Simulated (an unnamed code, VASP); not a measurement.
## One calculation of BN, two programs

```
B N
1.0
     2.21463    0.00000    0.00000
    -1.10732    2.15498    0.00000
     0.00000    0.00000    6.73365
B N
2 2
Direct
  0.32104 0.64208 0.25000
  0.67896 0.35792 0.75000
  0.35673 0.71345 0.75000
  0.64327 0.28655 0.25000
```

Change from the starting cell: normal strain along x -0.1100, normal strain along z +0.0367.

Alike in both runs: functional LDA; k mesh 12 × 12 × 4; occupations gaussian, width 0.05 eV; no spin polarisation.

The unnamed code relaxed the structure, and its values are those at the end. VASP's run is a single point on that final structure, the one shown.

|  | VASP | unnamed code |
| --- | --- | --- |
| version | VASP 6.6.1 | unnamed code |
| potentials or method | VASP PAW LDA potentials, release 64 (B, N), cutoff 520 eV | scalar-relativistic, plane waves, PAW |
| valence electrons in the cell | 16 | 16 |

```tsv
	VASP	unnamed code	unnamed code less VASP
gap on the k mesh at the Fermi level (eV)	3.49	3.50	+0.011
least direct gap on the mesh (eV)	4.32	4.33	+0.014
pressure (GPa)	54.8	54.2	-0.62
rms of the force components (eV/Å)	0.006	0.000	-0.0064
```

LDA's correlation is that of Perdew and Zunger in VASP and of Perdew and Wang (1992) in the unnamed code. Both programs put the cell under a high pressure, so it lies far from rest at this level. The unnamed code's warnings: stress scf threshold loose.

Cost of the runs:

|  | unnamed code | VASP |
| --- | --- | --- |
| wall time | 11 s | not given |
| run on | 1 thread | 1 core |
| processor | Intel Xeon 6975P-C (Granite Rapids) | AMD EPYC 9R45 (Zen 5) |
| launch command | `dft run input.yaml --threads 1 --pin off --max-ram 2048MiB --backend cpu --events-out ev --progress --plain --runs-dir out` | `mpirun -np 1 vasp_std > vasp.out` |

Each run was timed once on a host shared with other jobs, which can slow it. The unnamed code's time covers its whole relaxation, of 5 steps. The unnamed code was a development build.
